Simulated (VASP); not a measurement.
# MgH2 (P4_2/mnm) in VASP: settings compared, part 2 of 2

VASP 6.6.1. The steps go on from the part before.

## 3. Electric field gradients, PBE

The input, INCAR:

```
PREC     = Accurate       # precision mode
ENCUT    = 520            # plane-wave cutoff, eV
EDIFF    = 1E-8           # SCF threshold, eV
ISMEAR   = -1             # smearing method
SIGMA    = 0.02           # smearing width, eV
LREAL    = False          # projectors in reciprocal space
LASPH    = True           # aspherical terms in the spheres
NELM     = 120            # most SCF steps
ALGO     = Normal         # electronic algorithm
ISIF     = 2              # what is computed and relaxed
LWAVE    = False          # write WAVECAR
LCHARG   = False          # write CHGCAR
GGA      = PE             # functional
LEFG     = True         
NBANDS   = 13             # bands
GGA_COMPAT= False
```

The input, KPOINTS:

```
regular mesh
0
Gamma
  6 6 9
```

The input, POSCAR:

```
MgH2
1.0
    4.4766940000      0.0000000000      0.0000000000
    0.0000000000      4.4766940000      0.0000000000
    0.0000000000      0.0000000000      2.9925370000
Mg H
2 4
Direct
    0.5000000000      0.5000000000      0.5000000000
    0.0000000000      0.0000000000      0.0000000000
    0.6955720000      0.6955720000      0.0000000000
    0.8044280000      0.1955720000      0.5000000000
    0.3044280000      0.3044280000      0.0000000000
    0.1955720000      0.8044280000      0.5000000000
```

Potentials or basis: VASP PAW PBE potentials, release 64 (Mg, H).

The run is started by

```
$ cat potpaw_PBE.64/Mg/POTCAR potpaw_PBE.64/H/POTCAR > POTCAR
$ mpirun -np 1 vasp_std > vasp.out
```

OUTCAR:

```text
PREC = Accurate
   ENCUT = 520
   EDIFF = 1E-8
   ISMEAR = -1
   LREAL = False
   LASPH = True
   NELM = 120
   ISIF = 2
   GGA = PE

 ion  position               nearest neighbor table
   1  0.500  0.500  0.500-   4 1.93   6 1.93   5 1.94   3 1.94   3 1.94   5 1.94   2 3.50   2 3.50
                             2 3.50   2 3.50   2 3.50   2 3.50   2 3.50   2 3.50
   2  0.000  0.000  0.000-   3 1.93   5 1.93   4 1.94   6 1.94   4 1.94   6 1.94   1 3.50   1 3.50
                             1 3.50   1 3.50   1 3.50   1 3.50   1 3.50   1 3.50
   3  0.696  0.696  0.000-   2 1.93   1 1.94   1 1.94
   4  0.804  0.196  0.500-   1 1.93   2 1.94   2 1.94
   5  0.304  0.304  0.000-   2 1.93   1 1.94   1 1.94
   6  0.196  0.804  0.500-   1 1.93   2 1.94   2 1.94

  LATTYP: Found a simple tetragonal cell.
 ALAT       =     4.4766940000
 C/A-ratio  =     0.6684703042

  Lattice vectors:

 A1 = (   4.4766940000,   0.0000000000,   0.0000000000)
 A2 = (   0.0000000000,   4.4766940000,   0.0000000000)
 A3 = (   0.0000000000,   0.0000000000,   2.9925370000)

Analysis of symmetry for initial positions (statically):
=====================================================================
 Subroutine PRICEL returns:
 Original cell was already a primitive cell.

 Routine SETGRP: Setting up the symmetry group for a
 simple tetragonal supercell.

 Subroutine GETGRP returns: Found 16 space group operations
 (whereof  8 operations were pure point group operations)
 out of a pool of 16 trial point group operations.

The static configuration has the point symmetry D_2h.
 The point group associated with its full space group is D_4h.

Analysis of symmetry for dynamics (positions and initial velocities):
=====================================================================
 Subroutine PRICEL returns:
[... 567 lines left out ...]
  external PRESSURE =      10.0924321 kB  Pullay stress =       0.0000000 kB

 VOLUME and BASIS-vectors are now :
 -----------------------------------------------------------------------------
  energy-cutoff  :      520.00
  volume of cell :       59.97
      direct lattice vectors                 reciprocal lattice vectors
     4.476694000  0.000000000  0.000000000     0.223379128  0.000000000  0.000000000
     0.000000000  4.476694000  0.000000000     0.000000000  0.223379128  0.000000000
     0.000000000  0.000000000  2.992537000     0.000000000  0.000000000  0.334164624

 POSITION                                       TOTAL-FORCE (eV/Angst)
 -----------------------------------------------------------------------------------
      2.23835      2.23835      1.49627         0.000000      0.000000     -0.000000
      0.00000      0.00000      0.00000         0.000000      0.000000     -0.000000
      3.11386      3.11386      0.00000         0.005303      0.005303     -0.000000
      3.60118      0.87552      1.49627        -0.005303      0.005303     -0.000000
      1.36283      1.36283      0.00000        -0.005303     -0.005303      0.000000
      0.87552      3.60118      1.49627         0.005303     -0.005303      0.000000
 -----------------------------------------------------------------------------------
    total drift:                                0.000000     -0.000000     -0.000000

  FREE ENERGIE OF THE ION-ELECTRON SYSTEM (eV)
  ---------------------------------------------------
  free  energy   TOTEN  =       -17.6490901574 eV

  energy  without entropy=      -17.6490901574  energy(sigma->0) =      -17.64909016

 Electric field gradients (V/A^2)
---------------------------------------------------------------------
 ion       V_xx      V_yy      V_zz      V_xy      V_xz      V_yz
---------------------------------------------------------------------
   1       2.901     2.901    -5.803     2.766    -0.000    -0.000
   2       2.901     2.901    -5.803    -2.766    -0.000    -0.000
   3      -0.542    -0.542     1.083     4.929     0.000    -0.000
   4      -0.542    -0.542     1.083    -4.929     0.000    -0.000
   5      -0.542    -0.542     1.083     4.929     0.000     0.000
   6      -0.542    -0.542     1.083    -4.929    -0.000     0.000
---------------------------------------------------------------------

 Electric field gradients after diagonalization (V/A^2)
 (convention: |V_zz| > |V_xx| > |V_yy|)
----------------------------------------------------------------------
 ion       V_xx      V_yy      V_zz     asymmetry (V_yy - V_xx)/ V_zz
----------------------------------------------------------------------
   1       5.668     0.135    -5.803       0.953
   2       5.668     0.135    -5.803       0.953
   3       4.387     1.083    -5.470       0.604
   4       4.387     1.083    -5.470       0.604
   5       4.387     1.083    -5.470       0.604
   6       4.387     1.083    -5.470       0.604
----------------------------------------------------------------------

           NMR quadrupolar parameters

 Cq : quadrupolar parameter    Cq=e*Q*V_zz/h
 eta: asymmetry parameters     (V_yy - V_xx)/ V_zz
 Q  : nuclear electric quadrupole moment in mb (millibarn)
----------------------------------------------------------------------
 ion       Cq(MHz)       eta       Q (mb)
----------------------------------------------------------------------
   1      -0.014       0.953       1.000
   2      -0.014       0.953       1.000
   3      -0.013       0.604       1.000
   4      -0.013       0.604       1.000
   5      -0.013       0.604       1.000
   6      -0.013       0.604       1.000
----------------------------------------------------------------------
```

OSZICAR:

```text
N       E                     dE             d eps       ncg     rms          rms(c)
DAV:   1    -0.262490570131E+01   -0.26249E+01   -0.30486E+03  1316   0.469E+02
DAV:   2    -0.181873087389E+02   -0.15562E+02   -0.15013E+02  1591   0.718E+01
DAV:   3    -0.188938124193E+02   -0.70650E+00   -0.70556E+00  1696   0.139E+01
DAV:   4    -0.188967396302E+02   -0.29272E-02   -0.29271E-02  1485   0.980E-01
DAV:   5    -0.188967726228E+02   -0.32993E-04   -0.32993E-04  1678   0.107E-01    0.658E+00
DAV:   6    -0.179684043065E+02    0.92837E+00   -0.57606E-01  1415   0.315E+00    0.340E+00
DAV:   7    -0.176399203603E+02    0.32848E+00   -0.84287E-01  1465   0.412E+00    0.502E-01
DAV:   8    -0.176495194070E+02   -0.95990E-02   -0.24966E-02  1460   0.804E-01    0.135E-01
DAV:   9    -0.176490658933E+02    0.45351E-03   -0.10023E-03  1660   0.144E-01    0.212E-02
DAV:  10    -0.176490944137E+02   -0.28520E-04   -0.86980E-05  1500   0.498E-02    0.165E-02
DAV:  11    -0.176490900941E+02    0.43196E-05   -0.11805E-05  1585   0.127E-02    0.178E-03
DAV:  12    -0.176490901564E+02   -0.62317E-07   -0.37465E-07  1520   0.358E-03    0.244E-04
DAV:  13    -0.176490901574E+02   -0.10582E-08   -0.53384E-09  1227   0.380E-04
   1 F= -.17649090E+02 E0= -.17649090E+02  d E =-.383897E-10
```

stdout:

```text
POSCAR found type information on POSCAR MgH
 POSCAR found :  2 types and       6 ions
 scaLAPACK will be used
 LDA part: xc-table for (Slater+PW92), standard interpolation
 POSCAR, INCAR and KPOINTS ok, starting setup
 FFT: planning ... GRIDC
 FFT: planning ... GRID_SOFT
 FFT: planning ... GRID
 WAVECAR not read
 entering main loop
ion   1

ion   2

ion   3

ion   4

ion   5

ion   6
```

It took 38 s on 1 thread of Intel Xeon (Emerald Rapids), shared host; peak memory 0.19 GiB.

What came out:

- Free energy: -17.6491 eV
- Pressure: 1.0 GPa
- Largest force: 0.007 eV/Å
- Band gap on the k mesh: 3.94 eV (least direct gap 4.80 eV)
- Largest electric field gradient by atom: Mg -5.8; H -5.5 V/Å²

Forces on the atoms (eV/Å):
```
Mg   0.000  0.000  0.000
Mg   0.000  0.000  0.000
H    0.005  0.005  0.000
H   -0.005  0.005  0.000
H   -0.005 -0.005  0.000
H    0.005 -0.005  0.000
```

Electric field gradients, principal values (V/Å²):
```
atom  least  middle  greatest (by size)
1 Mg  0.135   5.668              -5.803
2 Mg  0.135   5.668              -5.803
 3 H  1.083   4.387              -5.470
 4 H  1.083   4.387              -5.470
 5 H  1.083   4.387              -5.470
 6 H  1.083   4.387              -5.470
```

Caveat: without QUAD_EFG the Cq values of the log hold for a quadrupole moment of 1 mb, not for the nuclei. A k mesh can miss the band edges.
